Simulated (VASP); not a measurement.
Input of a VASP 6.6.1 run:

File INCAR:

```
  PREC = Accurate
  ENCUT = 400
  EDIFF = 1E-6
  ISMEAR = 0
  SIGMA = 0.02
  LREAL = False
  LASPH = True
  NELM = 120
  ALGO = Normal
  ISIF = 2
  LWAVE = False
  LCHARG = True
  LDIPOL = True
  IDIPOL = 3
  DIPOL = 0.5 0.5 0.500
  GGA = CA
  LELF = True
  LVHAR = True
  LVACPOTAV = True
  NBANDS = 16
  GGA_COMPAT = False
  NELMDL = -8
```

KPOINTS

```
regular mesh
0
Gamma
  9 9 1
```

Contents of POSCAR:

```
InP
1.0
    4.0790000000      0.0000000000      0.0000000000
   -2.0395000000      3.5325176220      0.0000000000
    0.0000000000      0.0000000000     28.0000000000
In P
1 1
Direct
    0.3333333333      0.6666666667      0.5178571429
    0.6666666667      0.3333333333      0.4821428571
```

Potentials or basis: VASP PAW LDA potentials, release 64 (In_d, P).

The run is started by

```console
$ cat potpaw_LDA.64/In_d/POTCAR potpaw_LDA.64/P/POTCAR > POTCAR
$ mpirun -np 1 vasp_std > vasp.out
```

Q: Estimate the band gap on the k mesh.

A: 0.71 eV (least direct gap 1.00 eV).

Q: What does it give for the largest force?

A: 1.609 eV/Å.

Forces on the atoms (eV/Å):
```
In   0.000  0.000 -1.609
P    0.000  0.000  1.609
```

Caveat: semilocal functionals underestimate gaps, and a narrow one can read as zero; spin-orbit coupling is left out, which moves the levels of the heavy elements.

Timing: the LDA single point behind this (2 atoms in its input) took 2.2 min of wall time on one MPI rank of Intel Xeon Platinum 8259CL (Skylake/Cascade Lake). The host was shared, so the time is rough.
